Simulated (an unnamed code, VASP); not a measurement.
Two plane-wave programs on Al2O3

```
Al O
1.0
     1.51721    0.87596    5.83513
    -1.51721    0.87596    5.83513
     0.00000   -1.75193    5.83513
Al O
2 3
Direct
  0.80303 0.80303 0.80303
  0.30677 0.30677 0.30677
  0.97183 0.97183 0.97183
  0.41788 0.41788 0.41788
  0.19348 0.19348 0.19348
```

Alike in both runs: task single point; functional PBE; k mesh 9 × 9 × 9; occupations gaussian, width 0.05 eV; no spin polarisation.

|  | VASP | unnamed code |
| --- | --- | --- |
| version | VASP 6.6.1 | unnamed code |
| potentials or method | VASP PAW PBE potentials, release 64 (Al, O), cutoff 600 eV | scalar-relativistic, plane waves, PAW |
| valence electrons in the cell | 24 | 24 |

The unnamed code gave:

```
gap on the k mesh at the Fermi level (eV)                     : 3.94
least direct gap on the mesh (eV)                             : 3.94
pressure (GPa)                                                : 0.1
traceless stress, the component that is largest in VASP (GPa) : 0.24
rms of the force components (eV/Å)                            : 0.469
```

Question: What did VASP give for the same quantities?

Answer: gap on the k mesh at the Fermi level (eV): 3.93; least direct gap on the mesh (eV): 3.93; pressure (GPa): -0.2; traceless stress, the component that is largest in VASP (GPa): 0.21; rms of the force components (eV/Å): 0.469.

Atom by atom the forces differ by 0.001 eV/Å (rms over components).

Cost of the runs:

|  | VASP | unnamed code |
| --- | --- | --- |
| wall time | not given | 8.5 s |
| run on | 1 core | 1 thread |
| processor | Intel Xeon 8259CL | Intel Xeon Platinum 8259CL (Skylake/Cascade Lake) |
| launch command | `mpirun -np 1 vasp_std > vasp.out` | `dft run input.yaml --threads 1 --pin off --max-ram 2048MiB --backend cpu --events-out ev --progress --plain --runs-dir out` |

Each time is that of a single run on a host shared with other jobs, which can slow it. A time includes anything else that the run computed. The unnamed code was a development build.
